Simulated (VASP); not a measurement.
# Sc5S (P-43m) in VASP: a series of runs

Runs on Sc5S. Level: PBE. Tasks: relaxation of cell and atoms, single point.

All numbers are computed with VASP 6.6.1; they aren't measurements. Logs are shortened: lines on timing, memory, paths and dates and some standing lists are left out, and cuts for length are marked.

**1. The cell of the first run**

The structure is cubic, space group P-43m (No. 215). The conventional cell has a = 5.109 Å, b = 5.109 Å, c = 5.109 Å, α = 90.00°, β = 90.00°, γ = 90.00°. Sc (site symmetry 3m) has 1 S at 1.90 Å and 1 Sc at 2.52 Å within 2.6 Å. Within 3.3 Å of Sc (site symmetry -43m) lie 4 Sc at 2.52 Å. S (site symmetry -43m) has 4 Sc at 1.90 Å within 2.5 Å.

The cell was generated, and may not be a known phase.

**2. Relaxation of cell and atoms, PBE**

INCAR

```
PREC = Accurate
ENCUT = 500
EDIFF = 1E-7
ISMEAR = 0
SIGMA = 0.2
LREAL = False
LASPH = True
NELM = 120
ALGO = Normal
ISIF = 3
LWAVE = False
LCHARG = False
GGA = PE
IBRION = 2
NSW = 36
EDIFFG = -0.08
GGA_COMPAT = False
NELMIN = 4
```

KPOINTS

```
Automatic mesh
0
Gamma
  3 3 3
```

POSCAR

```
Sc5S
1.0
    5.1094698700      0.0000000000      0.0000000000
    0.0000000000      5.1094698700      0.0000000000
    0.0000000000      0.0000000000      5.1094698700
Sc S
5 1
Direct
    0.7850037700      0.7850037700      0.7850037700
    0.2149962300      0.2149962300      0.7850037700
    0.2149962300      0.7850037700      0.2149962300
    0.7850037700      0.2149962300      0.2149962300
    0.5000000000      0.5000000000      0.5000000000
    0.0000000000      0.0000000000      0.0000000000
```

Potentials or basis: VASP PAW PBE potentials, release 64 (Sc_sv, S).

Command:

```sh
> cat potpaw_PBE.64/Sc_sv/POTCAR potpaw_PBE.64/S/POTCAR > POTCAR
> mpirun -np 1 vasp_std > vasp.out
```

OUTCAR:

```text
PREC = Accurate
   ENCUT = 500
   EDIFF = 1E-7
   ISMEAR = 0
   LREAL = False
   LASPH = True
   NELM = 120
   ISIF = 3
   GGA = PE
   IBRION = 2
   NSW = 36
   EDIFFG = -0.08
   NELMIN = 4

 ion  position               nearest neighbor table
   1  0.785  0.785  0.785-   6 1.90   5 2.52   4 3.11   2 3.11   3 3.11
   2  0.215  0.215  0.785-   6 1.90   5 2.52   4 3.11   1 3.11   3 3.11
   3  0.215  0.785  0.215-   6 1.90   5 2.52   4 3.11   1 3.11   2 3.11
   4  0.785  0.215  0.215-   6 1.90   5 2.52   3 3.11   1 3.11   2 3.11
   5  0.500  0.500  0.500-   1 2.52   2 2.52   3 2.52   4 2.52
   6  0.000  0.000  0.000-   1 1.90   2 1.90   3 1.90   4 1.90

  LATTYP: Found a simple cubic cell.
 ALAT       =     5.1094698700

  Lattice vectors:

 A1 = (   5.1094698700,   0.0000000000,   0.0000000000)
 A2 = (   0.0000000000,   5.1094698700,   0.0000000000)
 A3 = (   0.0000000000,   0.0000000000,   5.1094698700)

Analysis of symmetry for initial positions (statically):
=====================================================================
 Subroutine PRICEL returns:
 Original cell was already a primitive cell.

 Routine SETGRP: Setting up the symmetry group for a
 simple cubic supercell.

 Subroutine GETGRP returns: Found 24 space group operations
 (whereof 24 operations were pure point group operations)
 out of a pool of 48 trial point group operations.

The static configuration has the point symmetry T_d .

Analysis of symmetry for dynamics (positions and initial velocities):
=====================================================================
 Subroutine PRICEL returns:
 Original cell was already a primitive cell.

 Routine SETGRP: Setting up the symmetry group for a
 simple cubic supercell.

 Subroutine GETGRP returns: Found 24 space group operations
 (whereof 24 operations were pure point group operations)
 out of a pool of 48 trial point group operations.

The dynamic configuration has the point symmetry T_d .

 Subroutine INISYM returns: Found 24 space group operations
 (whereof 24 operations are pure point group operations),
 and found     1 'primitive' translations

----------------------------------------------------------------------------------------

                                     Primitive cell

  volume of cell :     133.3913

  direct lattice vectors                    reciprocal lattice vectors
     5.109469870  0.000000000  0.000000000     0.195715020  0.000000000  0.000000000
     0.000000000  5.109469870  0.000000000     0.000000000  0.195715020  0.000000000
     0.000000000  0.000000000  5.109469870     0.000000000  0.000000000  0.195715020

  length of vectors
     5.109469870  5.109469870  5.109469870     0.195715020  0.195715020  0.195715020

  position of ions in fractional coordinates (direct lattice)
     0.785003770  0.785003770  0.785003770
     0.214996230  0.214996230  0.785003770
     0.214996230  0.785003770  0.214996230
     0.785003770  0.214996230  0.214996230
     0.500000000  0.500000000  0.500000000
     0.000000000  0.000000000  0.000000000

  ion indices of the primitive-cell ions
   primitive index   ion index
                 1           1
                 2           2
                 3           3
                 4           4
                 5           5
                 6           6

----------------------------------------------------------------------------------------

 KPOINTS: Automatic mesh

Automatic generation of k-mesh.
 Grid dimensions read from file:
 generate k-points for:    3    3    3

 Generating k-lattice:

  Cartesian coordinates                     Fractional coordinates (reciprocal lattice)
     0.065238340  0.000000000  0.000000000     0.333333333  0.000000000  0.000000000
     0.000000000  0.065238340  0.000000000     0.000000000  0.333333333  0.000000000
     0.000000000  0.000000000  0.065238340     0.000000000  0.000000000  0.333333333

  Length of vectors
     0.065238340  0.065238340  0.065238340

  Shift w.r.t. Gamma in fractional coordinates (k-lattice)
     0.000000000  0.000000000  0.000000000

 Subroutine IBZKPT returns following result:
 ===========================================

 Found      4 irreducible k-points:

 Following reciprocal coordinates:
            Coordinates               Weight
  0.000000  0.000000  0.000000      1.000000
  0.333333  0.000000  0.000000      6.000000
  0.333333  0.333333  0.000000     12.000000
  0.333333  0.333333  0.333333      8.000000
   k-points           NKPTS =      4   k-points in BZ     NKDIM =      4   number of bands    NBANDS=     36
   number of dos      NEDOS =    301   number of ions     NIONS =      6
   total plane-waves  NPLWV =  64000
   dimension x,y,z NGX =    40 NGY =   40 NGZ =   40
   dimension x,y,z NGXF=    80 NGYF=   80 NGZF=   80
   ions per type =               5   1
   NGX,Y,Z   is equivalent  to a cutoff of  13.01, 13.01, 13.01 a.u.
   NGXF,Y,Z  is equivalent  to a cutoff of  26.03, 26.03, 26.03 a.u.
 SYSTEM =  unknown system
   PREC   = accura    normal or accurate (medium, high low for compatibility)
   ISTART =      0    job   : 0-new  1-cont  2-samecut
   ICHARG =      2    charge: 1-file 2-atom 10-const
   ISPIN  =      1    spin polarized calculation?
   LNONCOLLINEAR =      F non collinear calculations
   LSORBIT =      F    spin-orbit coupling
   LASPH  =      T    aspherical Exc in radial PAW
   ENCUT  =  500.0 eV  36.75 Ry    6.06 a.u.   9.32  9.32  9.32*2*pi/ulx,y,z
   NELM   =    120;   NELMIN=  4; NELMDL= -5     # of ELM steps
   EDIFF  = 0.1E-06   stopping-criterion for ELM
   LREAL  =      F    real-space projection
   EDIFFG = -.8E-01   stopping-criterion for IOM
   NSW    =     36    number of steps for IOM
   IBRION =      2    ionic relax: 0-MD 1-quasi-New 2-CG
   NFREE  =      1    steps in history (QN), initial steepest desc. (CG)
   ISIF   =      3    stress and relaxation
   ISYM   =      2    0-nonsym 1-usesym 2-fastsym
   POTIM  = 0.5000    time-step for ionic-motion
   TEBEG  =    0.0;   TEEND  =   0.0 temperature during run
   PSTRESS=    0.0 pullay stress
   NELECT =      61.0000    total number of electrons
   NUPDOWN=      -1.0000    fix difference up-down
   EMIN   =  10.00;   EMAX   =-10.00  energy-range for DOS
   EFERMI =   0.00;   METHOD = LEGACY
   ISMEAR =     0;   SIGMA  =   0.20  broadening in eV -4-tet -1-fermi 0-gaus
   EFERMI_NEDOS =   21; number of points for ismear=-14 and -15
   IALGO  =     38    algorithm
   IMIX   =      4    mixing-type and parameters
     AMIX     =   0.40;   BMIX     =  1.00
     AMIX_MAG =   1.60;   BMIX_MAG =  1.00
  volume/ion in A,a.u.               =      22.23       150.03
  Fermi-wavevector in a.u.,A,eV,Ry     =   1.261273  2.383459 21.644262  1.590808
  Thomas-Fermi vector in A             =   2.394740
   LORBIT       =      0    0 simple, 1 ext, 2 COOP (PROOUT), +10 PAW based schemes
   GGA     = PE    functional components
   LHFCALC =     F    Hartree Fock is set to
   AEXX    =    0.0000 exact exchange contribution
   IVDW    =     0    specifies the selected vdW correction
   LEPSILON=     F    determine dielectric tensor
   LRPA    =     F    only Hartree local field effects (RPA)
 conjugate gradient relaxation of ions
 non-spin polarized calculation
 Gauss-broadening in eV      SIGMA  =   0.20
  energy-cutoff  :      500.00
  volume of cell :      133.39
 maximum number of plane-waves:      3422
 NGX is ok and might be reduce to    40

--------------------------------------- Ionic step        1  -------------------------------------------

 number of electron      60.9999998 magnetization

 Free energy of the ion-electron system (eV)
  ---------------------------------------------------
  ext. energy  EPLUGINS =         0.00000000
  ---------------------------------------------------
  free energy    TOTEN  =       -24.00430490 eV

  energy without entropy =      -23.69948155  energy(sigma->0) =      -23.85189322

 E-fermi :   4.0320     XC(G=0):  -9.8435

 val. band max:        4.0305006194   @ k =   0.3333   0.3333   0.0000
 cond. band min:       4.0506820609   @ k =   0.3333   0.3333   0.3333
 fundamental gap:      0.0201814415
 Fermi energy:         4.0319688556

 k-point     1 :       0.0000    0.0000    0.0000
  band No.  band energies     occupation
      1     -45.2166      2.00000
      2     -44.7071      2.00000
      3     -44.6830      2.00000
      4     -44.6830      2.00000
      5     -44.6830      2.00000
      6     -24.7219      2.00000
[... 258 lines left out ...]
  FREE ENERGIE OF THE ION-ELECTRON SYSTEM (eV)
  ---------------------------------------------------
  free  energy   TOTEN  =       -31.5391311162 eV

  energy  without entropy=      -31.3424760015  energy(sigma->0) =      -31.44080356

[... ionic steps 4 to 7 ...]

--------------------------------------- Ionic step        8  -------------------------------------------

 number of electron      60.9999981 magnetization

------------------------ aborting loop because EDIFF is reached ----------------------------------------

  FORCE on cell =-STRESS in cart. coord.  units (eV):
  Direction    XX          YY          ZZ          XY          YZ          ZX
  --------------------------------------------------------------------------------------
  -------------------------------------------------------------------------------------
  Total        0.3672190      0.3672190      0.3672190     -0.0000000      0.0000000      0.0000000
  in kB        3.5630835      3.5630835      3.5630835     -0.0000000      0.0000000      0.0000000
  external PRESSURE =       3.5630835 kB  Pullay stress =       0.0000000 kB
[... 65 lines left out ...]
  energy  without entropy=      -31.4852019907  energy(sigma->0) =      -31.57093951

--------------------------------------- Ionic step       10  -------------------------------------------

 number of electron      60.9999976 magnetization

 Free energy of the ion-electron system (eV)
  ---------------------------------------------------
  ext. energy  EPLUGINS =         0.00000000
  ---------------------------------------------------
  free energy    TOTEN  =       -31.65869258 eV

  energy without entropy =      -31.49489215  energy(sigma->0) =      -31.57679236

 E-fermi :   2.9585     XC(G=0):  -9.0069

 val. band max:        2.8953782275   @ k =   0.3333   0.3333   0.0000
 cond. band min:       3.0150732953   @ k =   0.3333   0.0000   0.0000
 fundamental gap:      0.1196950678
 Fermi energy:         2.9584510790

 k-point     1 :       0.0000    0.0000    0.0000
  band No.  band energies     occupation
      1     -46.8796      2.00000
      2     -46.8230      2.00000
      3     -46.8230      2.00000
      4     -46.8230      2.00000
      5     -45.4547      2.00000
      6     -25.8950      2.00000
[... 178 lines left out ...]
  FREE ENERGIE OF THE ION-ELECTRON SYSTEM (eV)
  ---------------------------------------------------
  free  energy   TOTEN  =       -31.6586925781 eV

  energy  without entropy=      -31.4948921480  energy(sigma->0) =      -31.57679236

 reached required accuracy - stopping structural energy minimisation
```

It took 4 min on 1 thread of Intel Xeon (Emerald Rapids), shared host; peak memory 0.24 GiB.

Results:

```yaml
Free_energy: -31.6587 eV
Relaxed_volume: 27.70 Å³/atom
Relaxed_cell: a = 5.498 Å, b = 5.498 Å, c = 5.498 Å, α = 90.00°, β = 90.00°, γ = 90.00°
Space_group_after_relaxing_to_0.1_Å: P-43m (No. 215)
Energy_gained_by_relaxing: 1275.7 meV/atom
Ionic_steps: 10
Pressure_after_relaxing: -0.1 GPa
Largest_force_after_relaxing: 0.022 eV/Å
Band_gap_on_the_k_mesh: zero (an odd number of electrons rules out a gap without spin polarisation)
```

Forces in eV/Å, atoms in the order of the input:
```
Sc   0.013  0.013  0.013
Sc  -0.013 -0.013  0.013
Sc  -0.013  0.013 -0.013
Sc   0.013 -0.013 -0.013
Sc   0.000  0.000  0.000
S    0.000  0.000  0.000
```

The path:
```
step  energy change (eV)  largest force (eV/Å)  pressure (GPa)  volume (Å³)
   1              0.0000               10.9753           35.11       133.39
   2             -3.8818                1.1947           -6.34       251.27
   3             -7.5348                0.3671           -2.52       180.56
   4             -7.5924                0.1824           -1.82       177.48
   5             -7.6293                0.2131           -0.35       172.05
   6             -7.6297                0.1450           -0.60       172.89
   7             -7.6401                0.1361           -0.39       170.92
   8             -7.6522                0.0966            0.36       165.12
   9             -7.6524                0.1025            0.27       165.77
  10             -7.6544                0.0223           -0.05       166.17
```

Final structure:
```cif
data_structure
_symmetry_space_group_name_H-M 'P 1'
_symmetry_Int_Tables_number 1
_cell_length_a 5.4978
_cell_length_b 5.4978
_cell_length_c 5.4978
_cell_angle_alpha 90.000
_cell_angle_beta 90.000
_cell_angle_gamma 90.000
_cell_volume 166.17
loop_
_atom_site_label
_atom_site_type_symbol
_atom_site_fract_x
_atom_site_fract_y
_atom_site_fract_z
_atom_site_occupancy
Sc1 Sc 0.75123 0.75123 0.75123 1
Sc2 Sc 0.24877 0.24877 0.75123 1
Sc3 Sc 0.24877 0.75123 0.24877 1
Sc4 Sc 0.75123 0.24877 0.24877 1
Sc5 Sc 0.50000 0.50000 0.50000 1
S1 S 0.00000 0.00000 0.00000 1
```

Levels at points of the mesh, in eV from the Fermi level:
| k point | band 26 | band 27 | band 28 | band 29 | band 30 | band 31 | band 32 | band 33 | band 34 | band 35 |
| --- | --- | --- | --- | --- | --- | --- | --- | --- | --- | --- |
| (0.00, 0.00, 0.00) | -1.00 | -1.00 | -0.79 | -0.79 | -0.79 | 0.27 | 0.27 | 0.97 | 1.56 | 1.56 |

Caveat: the k points lie up to 0.38 Å⁻¹ apart in the final cell, too coarse for converged energies and pressures of a metal; the volume moved by over 15 % at a fixed basis, so the end points are rough.

**3. Single point, PBE**

This run uses another cell than the first one, of 27.72 Å³/atom.

INCAR

```
PREC     = Accurate       # precision mode
ENCUT    = 500            # plane-wave cutoff, eV
EDIFF    = 1E-6           # SCF threshold, eV
ISMEAR   = 0              # smearing method
SIGMA    = 0.2            # smearing width, eV
LREAL    = False          # projectors in reciprocal space
LASPH    = True           # aspherical terms in the spheres
NELM     = 120            # most SCF steps
ALGO     = Normal         # electronic algorithm
ISIF     = 2              # what is computed and relaxed
LWAVE    = False          # write WAVECAR
LCHARG   = False          # write CHGCAR
GGA      = PE             # functional
NBANDS   = 40             # bands
GGA_COMPAT= False
```

KPOINTS

```
regular mesh
0
Gamma
  3 3 3
```

POSCAR

```
Sc5S
1.0
    5.4990971289      0.0000000000      0.0000000000
    0.0000000000      5.4990971289      0.0000000000
    0.0000000000      0.0000000000      5.4990971289
Sc S
5 1
Direct
    0.7513579838      0.7513579838      0.7513579838
    0.2486420162      0.2486420162      0.7513579838
    0.2486420162      0.7513579838      0.2486420162
    0.7513579838      0.2486420162      0.2486420162
    0.5000000000      0.5000000000      0.5000000000
    0.0000000000      0.0000000000      0.0000000000
```

Potentials or basis: VASP PAW PBE potentials, release 64 (Sc_sv, S).

Command:

```sh
> cat potpaw_PBE.64/Sc_sv/POTCAR potpaw_PBE.64/S/POTCAR > POTCAR
> mpirun -np 1 vasp_std > vasp.out
```

It took 28 s on 1 thread of Intel Xeon 8481C, shared host; peak memory 0.24 GiB.

The run converged. Its results:

- Free energy: -31.6738 eV
- Pressure: 0.0 GPa
- Largest force: 0.014 eV/Å
- Band gap on the k mesh: zero (an odd number of electrons rules out a gap without spin polarisation)

Forces on the atoms (eV/Å):
```
Sc   0.008  0.008  0.008
Sc  -0.008 -0.008  0.008
Sc  -0.008  0.008 -0.008
Sc   0.008 -0.008 -0.008
Sc   0.000  0.000  0.000
S    0.000  0.000  0.000
```

Levels at points of the mesh, in eV from the Fermi level:
| k point | band 27 | band 28 | band 29 | band 30 | band 31 | band 32 | band 33 | band 34 |
| --- | --- | --- | --- | --- | --- | --- | --- | --- |
| (0.00, 0.00, 0.00) | -1.00 | -0.79 | -0.79 | -0.79 | 0.27 | 0.27 | 0.96 | 1.56 |

Caveat: the k points lie up to 0.38 Å⁻¹ apart, too coarse for converged energies and pressures of a metal.

The gap in the log of VASP goes by the Fermi energy; the results here count the filled bands.